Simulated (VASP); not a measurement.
# SnTe in VASP: notebook

Runs on SnTe. Level: PBE+D4. Tasks: single point.

All numbers are computed with VASP 6.6.1; they aren't measurements. Logs are shortened: lines on timing, memory, paths and dates and some standing lists are left out, and cuts for length are marked.

**1. The cell of the first run**

The typed cell holds 2 atoms: a = 4.456 Å, b = 4.456 Å, c = 4.456 Å, α = 60.00°, β = 60.00°, γ = 60.00°.

**2. Single point, PBE+D4**

INCAR reads:

```
ALGO     = Normal         # electronic algorithm
EDIFF    = 1E-6           # SCF threshold, eV
ENCUT    = 500            # plane-wave cutoff, eV
GGA      = PE             # functional
GGA_COMPAT= F            
ISIF     = 2              # what is computed and relaxed
ISMEAR   = 1              # smearing method
IVDW     = 13             # dispersion correction
LASPH    = T              # aspherical terms in the spheres
LCHARG   = T              # write CHGCAR
LELF     = T              # ELF
LREAL    = F              # projectors in reciprocal space
LVHAR    = T            
LWAVE    = F              # write WAVECAR
NBANDS   = 17             # bands
NELM     = 120            # most SCF steps
PREC     = Accurate       # precision mode
SIGMA    = 0.0127         # smearing width, eV
```

KPOINTS reads:

```
k-points
0
Gamma
  4 4 4
```

POSCAR reads:

```
SnTe
1.0
    0.0000000000      3.1508500000      3.1508500000
    3.1508500000      0.0000000000      3.1508500000
    3.1508500000      3.1508500000      0.0000000000
Sn Te
1 1
Direct
    0.0031007155     -0.0005609420     -0.0003839769
    0.4971153139      0.5005218607      0.5003572250
```

Potentials or basis: VASP PAW PBE potentials, release 64 (Sn_d, Te).

Launch:

```
> cat potpaw_PBE.64/Sn_d/POTCAR potpaw_PBE.64/Te/POTCAR > POTCAR
> mpirun -np 1 vasp_std > vasp.out
```

OUTCAR:

```text
EDIFF = 1E-6
   ENCUT = 500
   GGA = PE
   ISIF = 2
   ISMEAR = 1
   IVDW = 13
   LASPH = T
   LREAL = F
   NELM = 120
   PREC = Accurate

 ion  position               nearest neighbor table
   1  0.003  0.999  1.000-   2 3.13   2 3.14   2 3.15   2 3.16   2 3.17   2 3.17
   2  0.497  0.501  0.500-   1 3.13   1 3.14   1 3.15   1 3.16   1 3.17   1 3.17

  LATTYP: Found a face centered cubic cell.
 ALAT       =     6.3017000000

  Lattice vectors:

 A1 = (   0.0000000000,   3.1508500000,   3.1508500000)
 A2 = (   3.1508500000,   0.0000000000,   3.1508500000)
 A3 = (   3.1508500000,   3.1508500000,   0.0000000000)

Analysis of symmetry for initial positions (statically):
=====================================================================
 Subroutine PRICEL returns:
 Original cell was already a primitive cell.

 Routine SETGRP: Setting up the symmetry group for a
 face centered cubic supercell.

 Subroutine GETGRP returns: Found  1 space group operations
 (whereof  1 operations were pure point group operations)
 out of a pool of 48 trial point group operations.

The static configuration has the point symmetry C_1 .

Analysis of symmetry for dynamics (positions and initial velocities):
=====================================================================
 Subroutine PRICEL returns:
 Original cell was already a primitive cell.

 Routine SETGRP: Setting up the symmetry group for a
 face centered cubic supercell.

 Subroutine GETGRP returns: Found  1 space group operations
 (whereof  1 operations were pure point group operations)
 out of a pool of 48 trial point group operations.

The dynamic configuration has the point symmetry C_1 .

 Subroutine INISYM returns: Found  1 space group operations
 (whereof  1 operations are pure point group operations),
 and found     1 'primitive' translations

----------------------------------------------------------------------------------------

                                     Primitive cell

  volume of cell :      62.5624

  direct lattice vectors                    reciprocal lattice vectors
     0.000000000  3.150850000  3.150850000    -0.158687338  0.158687338  0.158687338
     3.150850000  0.000000000  3.150850000     0.158687338 -0.158687338  0.158687338
     3.150850000  3.150850000  0.000000000     0.158687338  0.158687338 -0.158687338

  length of vectors
     4.455974803  4.455974803  4.455974803     0.274854533  0.274854533  0.274854533

  position of ions in fractional coordinates (direct lattice)
     0.003100715  0.999439058  0.999616023
     0.497115314  0.500521861  0.500357225

  ion indices of the primitive-cell ions
   primitive index   ion index
                 1           1
                 2           2

----------------------------------------------------------------------------------------

 KPOINTS: k-points

Automatic generation of k-mesh.
 Grid dimensions read from file:
 generate k-points for:    4    4    4

 Generating k-lattice:

  Cartesian coordinates                     Fractional coordinates (reciprocal lattice)
    -0.039671835  0.039671835  0.039671835     0.250000000  0.000000000  0.000000000
     0.039671835 -0.039671835  0.039671835     0.000000000  0.250000000  0.000000000
     0.039671835  0.039671835 -0.039671835     0.000000000  0.000000000  0.250000000

  Length of vectors
     0.068713633  0.068713633  0.068713633

  Shift w.r.t. Gamma in fractional coordinates (k-lattice)
     0.000000000  0.000000000  0.000000000

 Subroutine IBZKPT returns following result:
 ===========================================

 Found     36 irreducible k-points:

 Following reciprocal coordinates:
            Coordinates               Weight
  0.000000  0.000000  0.000000      1.000000
  0.250000  0.000000  0.000000      2.000000
  0.000000  0.250000  0.000000      2.000000
  0.000000  0.000000  0.250000      2.000000
  0.250000  0.250000  0.250000      2.000000
  0.500000  0.000000  0.000000      1.000000
[... 16 lines left out ...]
  0.250000  0.500000  0.500000      2.000000
  0.500000  0.000000  0.250000      2.000000
 [... further k-points ...]
   k-points           NKPTS =     36   k-points in BZ     NKDIM =     36   number of bands    NBANDS=     17
   number of dos      NEDOS =    301   number of ions     NIONS =      2
   total plane-waves  NPLWV =  32768
   dimension x,y,z NGX =    32 NGY =   32 NGZ =   32
   dimension x,y,z NGXF=    64 NGYF=   64 NGZF=   64
   ions per type =               1   1
   NGX,Y,Z   is equivalent  to a cutoff of  11.94, 11.94, 11.94 a.u.
   NGXF,Y,Z  is equivalent  to a cutoff of  23.88, 23.88, 23.88 a.u.
 SYSTEM =  unknown system
   PREC   = accura    normal or accurate (medium, high low for compatibility)
   ISTART =      0    job   : 0-new  1-cont  2-samecut
   ICHARG =      2    charge: 1-file 2-atom 10-const
   ISPIN  =      1    spin polarized calculation?
   LNONCOLLINEAR =      F non collinear calculations
   LSORBIT =      F    spin-orbit coupling
   LASPH  =      T    aspherical Exc in radial PAW
   ENCUT  =  500.0 eV  36.75 Ry    6.06 a.u.   8.12  8.12  8.12*2*pi/ulx,y,z
   NELM   =    120;   NELMIN=  2; NELMDL= -5     # of ELM steps
   EDIFF  = 0.1E-05   stopping-criterion for ELM
   LREAL  =      F    real-space projection
   EDIFFG = 0.1E-04   stopping-criterion for IOM
   NSW    =      0    number of steps for IOM
   IBRION =     -1    ionic relax: 0-MD 1-quasi-New 2-CG
   NFREE  =      0    steps in history (QN), initial steepest desc. (CG)
   ISIF   =      2    stress and relaxation
   ISYM   =      2    0-nonsym 1-usesym 2-fastsym
   POTIM  = 0.5000    time-step for ionic-motion
   TEBEG  =    0.0;   TEEND  =   0.0 temperature during run
   PSTRESS=    0.0 pullay stress
   NELECT =      20.0000    total number of electrons
   NUPDOWN=      -1.0000    fix difference up-down
   EMIN   =  10.00;   EMAX   =-10.00  energy-range for DOS
   EFERMI =   0.00;   METHOD = LEGACY
   ISMEAR =     1;   SIGMA  =   0.01  broadening in eV -4-tet -1-fermi 0-gaus
   EFERMI_NEDOS =   21; number of points for ismear=-14 and -15
   IALGO  =     38    algorithm
   IMIX   =      4    mixing-type and parameters
     AMIX     =   0.40;   BMIX     =  1.00
     AMIX_MAG =   1.60;   BMIX_MAG =  1.00
  volume/ion in A,a.u.               =      31.28       211.10
  Fermi-wavevector in a.u.,A,eV,Ry     =   1.119387  2.115336 17.048485  1.253028
  Thomas-Fermi vector in A             =   2.256026
   LORBIT       =      0    0 simple, 1 ext, 2 COOP (PROOUT), +10 PAW based schemes
   GGA     = PE    functional components
   LHFCALC =     F    Hartree Fock is set to
   AEXX    =    0.0000 exact exchange contribution
   IVDW    =    13    specifies the selected vdW correction
   LEPSILON=     F    determine dielectric tensor
   LRPA    =     F    only Hartree local field effects (RPA)
 non-spin polarized calculation
 Methfessel and Paxton  Order N= 1 SIGMA  =   0.01
  energy-cutoff  :      500.00
  volume of cell :       62.56
 maximum number of plane-waves:      1639
   NGX = 17   NGY = 17   NGZ = 17

 number of electron      20.0000008 magnetization

 Free energy of the ion-electron system (eV)
  ---------------------------------------------------
  ext. energy  EPLUGINS =         0.00000000
  ---------------------------------------------------
  free energy    TOTEN  =        -7.54303003 eV

  energy without entropy =       -7.54307202  energy(sigma->0) =       -7.54304402

 E-fermi :   7.0271     XC(G=0):  -9.5169

 val. band max:        6.9436419528   @ k =   0.0000   0.0000   0.5000
 cond. band min:       7.0365742123   @ k =   0.0000   0.0000   0.5000
 fundamental gap:      0.0929322595
 Fermi energy:         7.0271002424

 k-point     1 :       0.0000    0.0000    0.0000
  band No.  band energies     occupation
      1     -15.0012      2.00000
      2     -15.0009      2.00000
      3     -14.9939      2.00000
      4     -14.9936      2.00000
      5     -14.9930      2.00000
      6      -5.8793      2.00000
[... 9 lines left out ...]
     16      11.6957      0.00000
     17      13.7569      0.00000

 k-point     2 :       0.2500    0.0000    0.0000
  band No.  band energies     occupation
      1     -15.0034      2.00000
      2     -15.0031      2.00000
      3     -14.9930      2.00000
      4     -14.9905      2.00000
      5     -14.9899      2.00000
      6      -5.3788      2.00000
[... 9 lines left out ...]
     16      12.9013      0.00000
     17      16.7383      0.00000

 k-point     3 :       0.0000    0.2500    0.0000
  band No.  band energies     occupation
      1     -15.0035      2.00000
      2     -15.0034      2.00000
      3     -14.9924      2.00000
      4     -14.9906      2.00000
      5     -14.9900      2.00000
      6      -5.3786      2.00000
[... 9 lines left out ...]
     16      12.9010      0.00000
     17      16.7384      0.00000

 k-point     4 :       0.0000    0.0000    0.2500
  band No.  band energies     occupation
      1     -15.0035      2.00000
      2     -15.0034      2.00000
      3     -14.9924      2.00000
      4     -14.9906      2.00000
      5     -14.9900      2.00000
      6      -5.3786      2.00000
[... 9 lines left out ...]
     16      12.9010      0.00000
     17      16.7382      0.00000
[... 343 lines left out ...]
      1     -15.0120      2.00000
      2     -15.0009      2.00000
      3     -14.9931      2.00000
      4     -14.9864      2.00000
      5     -14.9850      2.00000
      6      -4.4748      2.00000
[... 9 lines left out ...]
     16      16.0978      0.00000
     17      16.9950      0.00000

 k-point    23 :       0.2500    0.5000    0.5000
  band No.  band energies     occupation
      1     -15.0116      2.00000
      2     -15.0011      2.00000
      3     -14.9934      2.00000
      4     -14.9868      2.00000
      5     -14.9845      2.00000
      6      -4.4751      2.00000
[... 9 lines left out ...]
     16      16.0973      0.00000
     17      16.9952      0.00000

 k-point    24 :       0.5000    0.0000    0.2500
  band No.  band energies     occupation
      1     -15.0119      2.00000
      2     -15.0007      2.00000
      3     -14.9933      2.00000
      4     -14.9865      2.00000
      5     -14.9850      2.00000
      6      -4.4752      2.00000
[... 9 lines left out ...]
     16      16.0978      0.00000
     17      16.9970      0.00000

 [... further k-points ...]

------------------------ aborting loop because EDIFF is reached ----------------------------------------

  DFT-D4 for vdW energy calculation

  Edisp (eV):   -0.88083

  FORCE on cell =-STRESS in cart. coord.  units (eV):
  Direction    XX          YY          ZZ          XY          YZ          ZX
  --------------------------------------------------------------------------------------
  -------------------------------------------------------------------------------------
  Total      -0.24521    -0.24572    -0.24565     0.00152     0.00763     0.00264
  in kB      -6.27972    -6.29260    -6.29090     0.03901     0.19548     0.06753
  external pressure =       -6.29 kB  Pullay stress =        0.00 kB

 VOLUME and BASIS-vectors are now :
 -----------------------------------------------------------------------------
  energy-cutoff  :      500.00
  volume of cell :       62.56
      direct lattice vectors                 reciprocal lattice vectors
     0.000000000  3.150850000  3.150850000    -0.158687338  0.158687338  0.158687338
     3.150850000  0.000000000  3.150850000     0.158687338 -0.158687338  0.158687338
     3.150850000  3.150850000  0.000000000     0.158687338  0.158687338 -0.158687338

 POSITION                                       TOTAL-FORCE (eV/Angst)
 -----------------------------------------------------------------------------------
      6.29872      3.15941      3.15885        -0.012949      0.042368      0.039102
      3.15362      3.14289      3.14341         0.012949     -0.042368     -0.039102
 -----------------------------------------------------------------------------------
    total drift:                                0.000117     -0.000306     -0.000308

  FREE ENERGIE OF THE ION-ELECTRON SYSTEM (eV)
  ---------------------------------------------------
  free  energy   TOTEN  =        -8.4238646444 eV

  energy  without entropy=       -8.4239066352  energy(sigma->0) =       -8.42387864
```

Wall time 24 s (1 thread of Intel Xeon 8481C, shared host); peak memory 0.2 GiB.

What came out:

```
Free energy                : -8.4239 eV
Pressure                   : -0.6 GPa
Largest force              : 0.059 eV/Å
Band gap on the k mesh     : 0.09 eV
Dispersion energy per atom : -0.440 eV
```

Forces on the atoms (eV/Å):
```
Sn  -0.013  0.042  0.039
Te   0.013 -0.042 -0.039
```

Levels at points of the mesh, in eV from the valence-band top:
```tsv
k point	band 8	band 9	band 10	band 11	band 12	band 13
(0.00, 0.00, 0.00)	-2.16	-2.16	-2.16	3.34	3.34	3.34
(0.50, 0.00, 0.00)	-1.83	-1.82	-0.01	0.11	0.36	0.36
(0.00, 0.50, 0.00)	-1.82	-1.82	0.00	0.09	0.36	0.37
(0.00, 0.00, 0.50)	-1.82	-1.82	0.00	0.09	0.36	0.37
(0.50, 0.50, 0.50)	-1.83	-1.82	-0.01	0.10	0.36	0.37
(0.50, 0.50, 0.00)	-5.59	-3.76	-3.75	2.16	4.92	4.92
(0.00, 0.50, 0.50)	-5.59	-3.76	-3.75	2.16	4.92	4.92
(0.50, 0.00, 0.50)	-5.59	-3.76	-3.75	2.16	4.92	4.92
```

Caveat: the k points lie up to 0.43 Å⁻¹ apart; semilocal functionals underestimate gaps, and a narrow one can read as zero; spin-orbit coupling is left out, which moves the levels of the heavy elements. A k mesh can miss the band edges.

**3. Single point, PBE+D4**

INCAR reads:

```
PREC = Accurate ; ENCUT = 500
EDIFF = 1E-6 ; ISMEAR = 1
SIGMA = 0.0127 ; LREAL = False
LASPH = True ; NELM = 120
ALGO = Normal ; ISIF = 2
LWAVE = False ; LCHARG = False
GGA = PE ; IVDW = 13
NBANDS = 17 ; GGA_COMPAT = False
```

KPOINTS reads:

```
regular mesh
0
Gamma
  4 4 4
```

POSCAR reads:

```
SnTe
1.0
    0.0000000000      3.1508500000      3.1508500000
    3.1508500000      0.0000000000      3.1508500000
    3.1508500000      3.1508500000      0.0000000000
Sn Te
1 1
Direct
    0.0013278984     -0.0002402277     -0.0001644463
    0.4987646174      0.5002234908      0.5001529892
```

Potentials or basis: VASP PAW PBE potentials, release 64 (Sn_d, Te).

Launch:

```
> cat potpaw_PBE.64/Sn_d/POTCAR potpaw_PBE.64/Te/POTCAR > POTCAR
> mpirun -np 1 vasp_std > vasp.out
```

Wall time 14 s (1 thread of Intel Xeon (Emerald Rapids), shared host); peak memory 0.19 GiB.

Results (log left out):

| Quantity | Value |
| --- | --- |
| Free energy | -8.4233 eV |
| Pressure | -0.7 GPa |
| Largest force | 0.029 eV/Å |
| Band gap on the k mesh | 0.09 eV |
| Dispersion energy per atom | -0.440 eV |

Forces on the atoms (eV/Å):
```
Sn  -0.007  0.021  0.019
Te   0.007 -0.021 -0.019
```

Levels at points of the mesh, in eV from the valence-band top:
| k point | band 7 | band 8 | band 9 | band 10 | band 11 | band 12 | band 13 | band 14 |
| --- | --- | --- | --- | --- | --- | --- | --- | --- |
| (0.00, 0.00, 0.00) | -4.70 | -2.16 | -2.16 | -2.16 | 3.34 | 3.34 | 3.34 | 4.75 |
| (0.50, 0.00, 0.00) | -8.34 | -1.82 | -1.82 | 0.00 | 0.10 | 0.36 | 0.36 | 7.76 |
| (0.00, 0.50, 0.00) | -8.34 | -1.82 | -1.82 | 0.00 | 0.09 | 0.36 | 0.36 | 7.76 |
| (0.00, 0.00, 0.50) | -8.34 | -1.82 | -1.82 | 0.00 | 0.09 | 0.36 | 0.36 | 7.76 |
| (0.50, 0.50, 0.50) | -8.34 | -1.82 | -1.82 | 0.00 | 0.10 | 0.36 | 0.36 | 7.76 |
| (0.50, 0.50, 0.00) | -6.48 | -5.59 | -3.75 | -3.75 | 2.16 | 4.92 | 4.92 | 6.37 |
| (0.00, 0.50, 0.50) | -6.48 | -5.59 | -3.75 | -3.75 | 2.16 | 4.92 | 4.92 | 6.37 |
| (0.50, 0.00, 0.50) | -6.48 | -5.59 | -3.75 | -3.75 | 2.16 | 4.92 | 4.92 | 6.37 |

Caveat: the k points lie up to 0.43 Å⁻¹ apart; semilocal functionals underestimate gaps, and a narrow one can read as zero; spin-orbit coupling is left out, which moves the levels of the heavy elements. A k mesh can miss the band edges.

[end of part 1 of 2]
